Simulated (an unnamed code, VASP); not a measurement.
**Re in VASP and in the unnamed code**

INCAR

```
  PREC = Accurate
  ENCUT = 500
  EDIFF = 1E-7
  ISMEAR = 0
  SIGMA = 0.1
  LREAL = False
  LASPH = True
  NELM = 120
  ALGO = Normal
  ISIF = 3
  LWAVE = False
  LCHARG = False
  GGA = PE
  IBRION = 2
  NSW = 90
  EDIFFG = -0.04
  GGA_COMPAT = False
  NELMIN = 4
```

File KPOINTS:

```
Automatic mesh
0
Gamma
  6 6 6
```

The input POSCAR:

```
Re
1.0
    2.7618993400      0.0000000000      0.0000000000
   -1.3809496700      2.3918749900      0.0000000000
    0.0000000000      0.0000000000      3.0428589200
Re
2
Direct
    0.3333333300      0.6666666700      0.0000000000
    0.6666666700      0.3333333300      0.0000000000
```

Input for the unnamed code:

```yaml
crystal:
  lattice:
    - [2.76189934, 0.0, 0.0]
    - [-1.38094967, 2.39187499, 0.0]
    - [0.0, 0.0, 3.04285892]
  atoms:
    - { symbol: Re, position: [0.33333333, 0.66666667, 0.0] }
    - { symbol: Re, position: [0.66666667, 0.33333333, 0.0] }
basis:
  ecutwfc: 420
kpoints:
  mp_grid: { grid: [6, 6, 6] }
hamiltonian:
  xc: pbe
scf:
  occupations: { method: gaussian, width: 0.1 }
  lower_state_search: "off"
output:
  forces: true
  stress: true
  eigenvalues: true
relax:
  adjacent_minimum: "off"
  f_tol: 0.04
  max_steps: 70
  cell: { stress_tol: 0.4 }
```

Alike in both runs: task relaxation of cell and atoms; functional PBE; k mesh 6 × 6 × 6; occupations gaussian, width 0.1 eV; no spin polarisation.

|  | VASP | unnamed code |
| --- | --- | --- |
| version | VASP 6.6.1 | unnamed code |
| potentials or method | VASP PAW PBE potentials, release 64 (Re_sv_GW), cutoff 500 eV | scalar-relativistic, plane waves, PAW |
| valence electrons in the cell | 30 | 30 |

VASP gave:

- gap on the k mesh at the Fermi level, each at its own relaxed structure (eV): none
- relaxed volume (Å³/atom): 17.64
- relaxed cell length with the largest relative difference (Å): 3.859

**Question.** What did the unnamed code give for the same quantities?

**Answer.** gap on the k mesh at the Fermi level, each at its own relaxed structure (eV): none; relaxed volume (Å³/atom): 20.51; relaxed cell length with the largest relative difference (Å): 4.396.

A gap of «none» marks a metal or a gap that the smearing closes. One of these differences is far larger than is usual between the two programs; its cause wasn't traced.

The k mesh is coarse, so the values compare programs but aren't converged. Spin-orbit coupling is off throughout. Noted on VASP's run: the volume moved by over 15 %.

How long it took:

- unnamed code: 55 s of wall time on 1 thread of an Intel Xeon at 2.5 GHz (Skylake/Cascade Lake), started by `dft run input.yaml --threads 1 --pin off --max-ram 2560MiB --backend cpu --events-out ev --progress --plain --runs-dir out`.

Each run was timed once on a host shared with other jobs, which can slow it. The unnamed code's time covers its whole relaxation, of 25 steps. The unnamed code was a development build. These times show the scale of the cost.
